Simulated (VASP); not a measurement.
# ZnSi2N2 (P4/mmm) in VASP: relaxation of cell and atoms with PBE

Aim: the relaxation of cell and atoms of ZnSi2N2 with PBE.

Program: VASP 6.6.1. These are calculated values, not measurements. Logs are shortened: lines on timing, memory, paths and dates and some standing lists are left out, and cuts for length are marked.

## 1. The cell of the first run

The structure is tetragonal, space group P4/mmm (No. 123). The conventional cell has a = 3.213 Å, b = 3.213 Å, c = 6.266 Å, α = 90.00°, β = 90.00°, γ = 90.00°. Zn (site symmetry 4/mmm) has 8 Si at 2.99 Å and 4 Zn at 3.21 Å and 8 N at 3.52 Å within 3.9 Å. Si (site symmetry 4mm) has 4 N at 2.00 Å and 1 Si at 2.38 Å within 2.7 Å. N (site symmetry mmm) has 4 Si at 2.00 Å and 4 N at 2.27 Å within 2.7 Å.

The cell was generated, and may not be a known phase.

## 2. Relaxation of cell and atoms, PBE

INCAR

```
SYSTEM = ZnSi2N2
PREC = Accurate
ENCUT = 600
EDIFF = 1E-6
ISMEAR = 0
SIGMA = 0.1
LREAL = .FALSE.
LASPH = .TRUE.
NELM = 60
ALGO = Normal
ISIF = 3
LWAVE = .FALSE.
LCHARG = .FALSE.
GGA = PE
IBRION = 2
NSW = 100
EDIFFG = -0.01
```

KPOINTS

```
Automatic mesh
0
G
  12 12 6
  0 0 0
```

POSCAR

```
ZnSi2N2
1.0
    3.2132580385      0.0000000000      0.0000000000
    0.0000000000      3.2132580385      0.0000000000
    0.0000000000      0.0000000000      6.2663874947
Zn Si N
1 2 2
Direct
    0.0000000000      0.0000000000      0.0000000000
    0.5000000000      0.5000000000      0.3099027357
    0.5000000000      0.5000000000      0.6900972643
    0.0000000000      0.5000000000      0.5000000000
    0.5000000000      0.0000000000      0.5000000000
```

Potentials or basis: VASP PAW PBE potentials, release 64 (Zn, Si, N).

On the command line:

```sh
cat potpaw_PBE.64/Zn/POTCAR potpaw_PBE.64/Si/POTCAR potpaw_PBE.64/N/POTCAR > POTCAR
mpirun -np 1 vasp_std > vasp.out
```

OUTCAR:

```text
SYSTEM = ZnSi2N2
   PREC = Accurate
   ENCUT = 600
   EDIFF = 1E-6
   ISMEAR = 0
   LREAL = .FALSE.
   LASPH = .TRUE.
   NELM = 60
   ISIF = 3
   GGA = PE
   IBRION = 2
   NSW = 100
   EDIFFG = -0.01

 ion  position               nearest neighbor table
   1  0.000  0.000  0.000-   2 2.99   3 2.99   2 2.99   3 2.99   2 2.99   3 2.99   2 2.99   3 2.99

   2  0.500  0.500  0.310-   4 2.00   5 2.00   5 2.00   4 2.00   3 2.38   1 2.99   1 2.99   1 2.99
                             1 2.99
   3  0.500  0.500  0.690-   4 2.00   5 2.00   5 2.00   4 2.00   2 2.38   1 2.99   1 2.99   1 2.99
                             1 2.99
   4  0.000  0.500  0.500-   2 2.00   3 2.00   2 2.00   3 2.00
   5  0.500  0.000  0.500-   2 2.00   3 2.00   2 2.00   3 2.00

  LATTYP: Found a simple tetragonal cell.
 ALAT       =     3.2132580385
 C/A-ratio  =     1.9501662859

  Lattice vectors:

 A1 = (   3.2132580385,   0.0000000000,   0.0000000000)
 A2 = (   0.0000000000,   3.2132580385,   0.0000000000)
 A3 = (   0.0000000000,   0.0000000000,   6.2663874947)

Analysis of symmetry for initial positions (statically):
=====================================================================
 Subroutine PRICEL returns:
 Original cell was already a primitive cell.

 Routine SETGRP: Setting up the symmetry group for a
 simple tetragonal supercell.

 Subroutine GETGRP returns: Found 16 space group operations
 (whereof 16 operations were pure point group operations)
 out of a pool of 16 trial point group operations.

The static configuration has the point symmetry D_4h.

Analysis of symmetry for dynamics (positions and initial velocities):
=====================================================================
 Subroutine PRICEL returns:
 Original cell was already a primitive cell.

 Routine SETGRP: Setting up the symmetry group for a
 simple tetragonal supercell.

 Subroutine GETGRP returns: Found 16 space group operations
 (whereof 16 operations were pure point group operations)
 out of a pool of 16 trial point group operations.

The dynamic configuration has the point symmetry D_4h.

 Subroutine INISYM returns: Found 16 space group operations
 (whereof 16 operations are pure point group operations),
 and found     1 'primitive' translations

----------------------------------------------------------------------------------------

                                     Primitive cell

  volume of cell :      64.7006

  direct lattice vectors                    reciprocal lattice vectors
     3.213258038  0.000000000  0.000000000     0.311210612  0.000000000  0.000000000
     0.000000000  3.213258038  0.000000000     0.000000000  0.311210612  0.000000000
     0.000000000  0.000000000  6.266387495     0.000000000  0.000000000  0.159581577

  length of vectors
     3.213258038  3.213258038  6.266387495     0.311210612  0.311210612  0.159581577

  position of ions in fractional coordinates (direct lattice)
     0.000000000  0.000000000  0.000000000
     0.500000000  0.500000000  0.309902736
     0.500000000  0.500000000  0.690097264
     0.000000000  0.500000000  0.500000000
     0.500000000  0.000000000  0.500000000

  ion indices of the primitive-cell ions
   primitive index   ion index
                 1           1
                 2           2
                 3           3
                 4           4
                 5           5

----------------------------------------------------------------------------------------

 KPOINTS: Automatic mesh

Automatic generation of k-mesh.
 Grid dimensions read from file:
 generate k-points for:   12   12    6

 Generating k-lattice:

  Cartesian coordinates                     Fractional coordinates (reciprocal lattice)
     0.025934218  0.000000000  0.000000000     0.083333333  0.000000000  0.000000000
     0.000000000  0.025934218  0.000000000     0.000000000  0.083333333  0.000000000
     0.000000000  0.000000000  0.026596930     0.000000000  0.000000000  0.166666667

  Length of vectors
     0.025934218  0.025934218  0.026596930

  Shift w.r.t. Gamma in fractional coordinates (k-lattice)
     0.000000000  0.000000000  0.000000000

 Subroutine IBZKPT returns following result:
 ===========================================

 Found    112 irreducible k-points:

 Following reciprocal coordinates:
            Coordinates               Weight
  0.000000  0.000000  0.000000      1.000000
  0.083333  0.000000  0.000000      4.000000
  0.166667  0.000000  0.000000      4.000000
  0.250000  0.000000  0.000000      4.000000
  0.333333  0.000000  0.000000      4.000000
  0.416667  0.000000  0.000000      4.000000
[... 16 lines left out ...]
  0.333333  0.333333  0.000000      4.000000
  0.416667  0.333333  0.000000      8.000000
 [... further k-points ...]
   k-points           NKPTS =    112   k-points in BZ     NKDIM =    112   number of bands    NBANDS=     19
   number of dos      NEDOS =    301   number of ions     NIONS =      5
   total plane-waves  NPLWV =  39200
   dimension x,y,z NGX =    28 NGY =   28 NGZ =   50
   dimension x,y,z NGXF=    56 NGYF=   56 NGZF=  100
   ions per type =               1   2   2
   NGX,Y,Z   is equivalent  to a cutoff of  14.49, 14.49, 13.26 a.u.
   NGXF,Y,Z  is equivalent  to a cutoff of  28.97, 28.97, 26.53 a.u.
 SYSTEM =  ZnSi2N2
   PREC   = accura    normal or accurate (medium, high low for compatibility)
   ISTART =      0    job   : 0-new  1-cont  2-samecut
   ICHARG =      2    charge: 1-file 2-atom 10-const
   ISPIN  =      1    spin polarized calculation?
   LNONCOLLINEAR =      F non collinear calculations
   LSORBIT =      F    spin-orbit coupling
   LASPH  =      T    aspherical Exc in radial PAW
   ENCUT  =  600.0 eV  44.10 Ry    6.64 a.u.   6.42  6.42 12.52*2*pi/ulx,y,z
   NELM   =     60;   NELMIN=  2; NELMDL= -5     # of ELM steps
   EDIFF  = 0.1E-05   stopping-criterion for ELM
   LREAL  =      F    real-space projection
   EDIFFG = -.1E-01   stopping-criterion for IOM
   NSW    =    100    number of steps for IOM
   IBRION =      2    ionic relax: 0-MD 1-quasi-New 2-CG
   NFREE  =      1    steps in history (QN), initial steepest desc. (CG)
   ISIF   =      3    stress and relaxation
   ISYM   =      2    0-nonsym 1-usesym 2-fastsym
   POTIM  = 0.5000    time-step for ionic-motion
   TEBEG  =    0.0;   TEEND  =   0.0 temperature during run
   PSTRESS=    0.0 pullay stress
   NELECT =      30.0000    total number of electrons
   NUPDOWN=      -1.0000    fix difference up-down
   EMIN   =  10.00;   EMAX   =-10.00  energy-range for DOS
   EFERMI =   0.00;   METHOD = LEGACY
   ISMEAR =     0;   SIGMA  =   0.10  broadening in eV -4-tet -1-fermi 0-gaus
   EFERMI_NEDOS =   21; number of points for ismear=-14 and -15
   IALGO  =     38    algorithm
   IMIX   =      4    mixing-type and parameters
     AMIX     =   0.40;   BMIX     =  1.00
     AMIX_MAG =   1.60;   BMIX_MAG =  1.00
  volume/ion in A,a.u.               =      12.94        87.32
  Fermi-wavevector in a.u.,A,eV,Ry     =   1.267104  2.394480 21.844886  1.605554
  Thomas-Fermi vector in A             =   2.400270
   LORBIT       =      0    0 simple, 1 ext, 2 COOP (PROOUT), +10 PAW based schemes
   GGA     = PE    functional components
   LHFCALC =     F    Hartree Fock is set to
   AEXX    =    0.0000 exact exchange contribution
   IVDW    =     0    specifies the selected vdW correction
   LEPSILON=     F    determine dielectric tensor
   LRPA    =     F    only Hartree local field effects (RPA)
 conjugate gradient relaxation of ions
 non-spin polarized calculation
 Gauss-broadening in eV      SIGMA  =   0.10
  energy-cutoff  :      600.00
  volume of cell :       64.70
 maximum number of plane-waves:      2181
 NGX is ok and might be reduce to    28

--------------------------------------- Ionic step        1  -------------------------------------------

 number of electron      30.0000004 magnetization

 Free energy of the ion-electron system (eV)
  ---------------------------------------------------
  ext. energy  EPLUGINS =         0.00000000
  ---------------------------------------------------
  free energy    TOTEN  =       -24.17737620 eV

  energy without entropy =      -24.17045690  energy(sigma->0) =      -24.17391655

------------------------ aborting loop because EDIFF is reached ----------------------------------------

  FORCE on cell =-STRESS in cart. coord.  units (eV):
  Direction    XX          YY          ZZ          XY          YZ          ZX
  --------------------------------------------------------------------------------------
  -------------------------------------------------------------------------------------
  Total        0.2387453      0.2387453      0.0571370      0.0000000      0.0000000     -0.0000000
  in kB        5.9120336      5.9120336      1.4148801      0.0000000      0.0000000     -0.0000000
  external PRESSURE =       4.4129824 kB  Pullay stress =       0.0000000 kB
[... 180 lines left out ...]
  energy  without entropy=      -24.1711032749  energy(sigma->0) =      -24.17456661

--------------------------------------- Ionic step        6  -------------------------------------------

 number of electron      30.0000008 magnetization

 Free energy of the ion-electron system (eV)
  ---------------------------------------------------
  ext. energy  EPLUGINS =         0.00000000
  ---------------------------------------------------
  free energy    TOTEN  =       -24.17808754 eV

  energy without entropy =      -24.17116073  energy(sigma->0) =      -24.17462413

 E-fermi :   6.1273     XC(G=0): -10.8481

 val. band max:        6.1129299698   @ k =   0.5000   0.1667   0.3333
 cond. band min:       6.1413478357   @ k =   0.5000   0.4167   0.1667
 fundamental gap:      0.0284178660
 Fermi energy:         6.1272831009

 k-point     1 :       0.0000    0.0000    0.0000
  band No.  band energies     occupation
      1     -13.2630      2.00000
      2      -6.1081      2.00000
      3      -4.1460      2.00000
      4      -1.9961      2.00000
      5      -0.9586      2.00000
      6      -0.9586      2.00000
[... 11 lines left out ...]
     18       9.8301      0.00000
     19       9.8301      0.00000
[... 489 lines left out ...]
      3      -5.3095      2.00000
      4      -1.4809      2.00000
      5      -0.9908      2.00000
      6      -0.9843      2.00000
[... 11 lines left out ...]
     18       8.0351      0.00000
     19       9.2095      0.00000

 [... further k-points ...]

------------------------ aborting loop because EDIFF is reached ----------------------------------------

  FORCE on cell =-STRESS in cart. coord.  units (eV):
  Direction    XX          YY          ZZ          XY          YZ          ZX
  --------------------------------------------------------------------------------------
  -------------------------------------------------------------------------------------
  Total        0.0016027      0.0016027      0.0376132      0.0000000      0.0000000      0.0000000
  in kB        0.0394397      0.0394397      0.9255949      0.0000000      0.0000000      0.0000000
  external PRESSURE =       0.3348247 kB  Pullay stress =       0.0000000 kB
[... 20 lines left out ...]
  FREE ENERGIE OF THE ION-ELECTRON SYSTEM (eV)
  ---------------------------------------------------
  free  energy   TOTEN  =       -24.1780875356 eV

  energy  without entropy=      -24.1711607316  energy(sigma->0) =      -24.17462413

 reached required accuracy - stopping structural energy minimisation
```

Wall time 5.1 min (1 thread of AMD EPYC 7R13 (Zen 3), shared host); peak memory 0.29 GiB.

Results:

```
Free energy                           : -24.1781 eV
Relaxed volume                        : 13.02 Å³/atom
Relaxed cell                          : a = 3.221 Å, b = 3.221 Å, c = 6.276 Å, α = 90.00°, β = 90.00°, γ = 90.00°
Space group after relaxing (to 0.1 Å) : P4/mmm (No. 123)
Energy gained by relaxing             : 0.1 meV/atom
Ionic steps                           : 6
Pressure after relaxing               : 0.0 GPa
Band gap on the k mesh                : zero (bands 15 and 16 overlap by 3.01 eV)
```

Stress tensor (GPa, compression positive):
```
0.00 0.00 0.00
0.00 0.00 0.00
0.00 0.00 0.09
```

Step by step:
```csv
step,energy change (eV),largest force (eV/Å),pressure (GPa),volume (Å³)
1,0.0000,0.0170,0.44,64.70
2,-0.0006,0.0354,-0.01,65.03
3,-0.0006,0.0355,-0.03,65.04
4,-0.0007,0.0022,0.03,65.06
5,-0.0007,0.0009,0.04,65.06
6,-0.0007,0.0002,0.03,65.11
```

Final structure:
```
Zn Si N
1.0
     3.22083    0.00000    0.00000
     0.00000    3.22083    0.00000
     0.00000    0.00000    6.27615
Zn Si N
1 2 2
Direct
  0.00000 0.00000 0.00000
  0.50000 0.50000 0.31051
  0.50000 0.50000 0.68949
  0.00000 0.50000 0.50000
  0.50000 0.00000 0.50000
```

The gap in the log of VASP goes by the Fermi energy; the results here count the filled bands.